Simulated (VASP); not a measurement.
Write the native input for VASP 6.6.1 that does the following.

```yaml
Task: relaxation of cell and atoms
Functional: LDA
Potentials_or_basis: VASP PAW LDA potentials, release 64 (Y_sv, Hg)
Cutoff: 600 eV
k_mesh: 12 × 12 × 12
Occupations: fermi-dirac, width 0.15 eV
Spin: no spin polarisation
Dipole_correction: no
Further_INCAR_settings: ALGO = Fast; EDIFF = 1e-07; IBRION = 2; EDIFFG = -0.001; NSW = 80; ISIF = 3
```

The structure of YHg2 lies in POSCAR:

```
YHg2
1.0
    4.7976600706      0.0000000000      0.0000000000
   -2.3988300353      4.1548954999      0.0000000000
    0.0000000000      0.0000000000      3.3354340473
Y Hg
1 2
Direct
    0.0000000000      0.0000000000      0.0000000000
    0.3333333333      0.6666666667      0.5000000000
    0.6666666667      0.3333333333      0.5000000000
```

These files were run (other wordings do the same):

INCAR

```
SYSTEM = YHg2
PREC = Accurate
ENCUT = 600
EDIFF = 1E-7
ISMEAR = -1
SIGMA = 0.15
LREAL = .False.
LASPH = .True.
NELM = 80
ALGO = Fast
ISIF = 3
LWAVE = .False.
LCHARG = .False.
GGA = CA
IBRION = 2
NSW = 80
EDIFFG = -0.001
```

KPOINTS

```
Automatic mesh
0
Gamma
  12 12 12
  0 0 0
```

Potentials or basis: VASP PAW LDA potentials, release 64 (Y_sv, Hg).

Command:

```sh
$ cat potpaw_LDA.64/Y_sv/POTCAR potpaw_LDA.64/Hg/POTCAR > POTCAR
$ mpirun -np 1 vasp_std > vasp.out
```

It gave:

```
Relaxed volume                        : 22.41 Å³/atom
Relaxed cell                          : a = 4.811 Å, b = 4.811 Å, c = 3.354 Å, α = 90.00°, β = 90.00°, γ = 120.00°
Space group after relaxing (to 0.1 Å) : P6/mmm (No. 191)
Energy gained by relaxing             : 0.7 meV/atom
Ionic steps                           : 9
Pressure after relaxing               : 0.0 GPa
Band gap on the k mesh                : zero (an odd number of electrons rules out a gap without spin polarisation)
```

Caveat: spin-orbit coupling is left out, which moves the levels of the heavy elements.

Run time: 12 min on 1 thread of Intel(R) Xeon(R) 6975P-C (Granite Rapids), on a shared host, peak memory 0.39 GiB.
